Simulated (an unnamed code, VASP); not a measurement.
## One calculation of ScSb3S, two programs

```
Sc Sb S
1.0
     3.68597    2.12810    3.22546
    -3.68597    2.12810    3.22546
     0.00000   -4.25619    3.22546
Sc Sb S
1 3 1
Cartesian
  0.0000 0.0000 9.4037
  -1.3910 2.1117 4.7366
  -1.1333 -2.2605 4.7366
  2.5243 0.1488 4.7366
  0.0000 0.0000 5.1145
```

Change from the starting cell: species swapped into the Ag3SI type (R3, No. 146).

Alike in both runs: functional PBE; k mesh 6 × 6 × 6; occupations gaussian, width 0.1 eV; no spin polarisation.

The unnamed code relaxed the structure, and its values are those at the end. VASP's run is a single point on that final structure, the one shown.

|  | VASP | unnamed code |
| --- | --- | --- |
| version | VASP 6.6.1 | unnamed code |
| potentials or method | VASP PAW PBE potentials, release 64 (Sc_sv, Sb, S) | scalar-relativistic, plane waves, PAW |
| plane-wave cutoff (eV) | 520 | 420 |
| valence electrons in the cell | 32 | 62 |

```csv
,VASP,unnamed code,unnamed code less VASP
gap on the k mesh at the Fermi level (eV),none,none,-
pressure (GPa),0.0,0.0,0.00
```

A gap of «none» marks a metal or a gap that the smearing closes. With one functional, cell and mesh, what is left measures potentials, basis and numerics. VASP's potentials hold 32 valence electrons a cell and the unnamed code's 62, so a difference there can come from the potentials and not from the codes.

Neither program's run includes spin-orbit coupling.

Time and hardware:

|  | unnamed code | VASP |
| --- | --- | --- |
| wall time | 114 s | not given |
| run on | 1 thread | 1 core |
| processor | Intel Xeon Platinum 8375C (Ice Lake) | Intel Xeon Platinum 8259CL (Skylake/Cascade Lake) |
| launch command | `dft run input.yaml --threads 1 --pin off --max-ram 2560MiB --backend cpu --events-out ev --progress --plain --runs-dir out` | `mpirun -np 1 vasp_std > vasp.out` |

Each run was timed once on a host shared with other jobs, which can slow it. The unnamed code's time covers its whole relaxation, of 6 steps. The unnamed code was a development build. These times show the scale of the cost.
